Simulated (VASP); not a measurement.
A run of VASP 6.6.1 is set up as follows.

INCAR

```
PREC = Accurate ; ENCUT = 400
EDIFF = 1E-6 ; ISMEAR = -1
SIGMA = 0.05 ; LREAL = False
LASPH = True ; NELM = 120
ALGO = Normal ; ISIF = 2
LWAVE = False ; LCHARG = False
GGA = PS ; NBANDS = 28
GGA_COMPAT = False
```

KPOINTS

```
regular mesh
0
Gamma
  4 4 2
```

File POSCAR:

```
TePb2Se
1.0
    3.0500000000      3.0500000000      0.0000000000
   -3.0500000000      3.0500000000      0.0000000000
    0.0000000000      0.0000000000      6.3975000000
Se Te Pb
1 1 2
Direct
    0.5035170000      0.4990040000      0.0088300000
    0.9964540000      0.9997960000      0.4749250000
    0.0015900000      0.9835230000      0.9916100000
    0.5077820000      0.5057140000      0.4724190000
```

Potentials or basis: VASP PAW PBE potentials, release 64 (Se, Te, Pb_d).

Launch:

```console
$ cat potpaw_PBE.64/Se/POTCAR potpaw_PBE.64/Te/POTCAR potpaw_PBE.64/Pb_d/POTCAR > POTCAR
$ mpirun -np 1 vasp_std > vasp.out
```

Q: What does it give for the band gap on the k mesh?

A: 0.38 eV, indirect (the least direct gap lies 1.9 meV higher).

Q: Predict the largest force.

A: 0.260 eV/Å.

Q: What does it give for the pressure?

A: 3.1 GPa.

Forces in eV/Å, atoms in the order of the input:
```
Se   0.010 -0.050 -0.072
Te   0.013  0.173  0.193
Pb   0.000  0.045 -0.129
Pb  -0.024 -0.168  0.008
```

Caveat: the k points lie up to 0.49 Å⁻¹ apart; the PAW data sets were made with another functional, which shifts forces and pressure a little; spin-orbit coupling is left out, which moves the levels of the heavy elements.

The PBEsol single point behind this (4 atoms in its input) took 35 s of wall time on one MPI rank of Intel Xeon Platinum 8259CL (Skylake/Cascade Lake). The host was shared with other jobs.
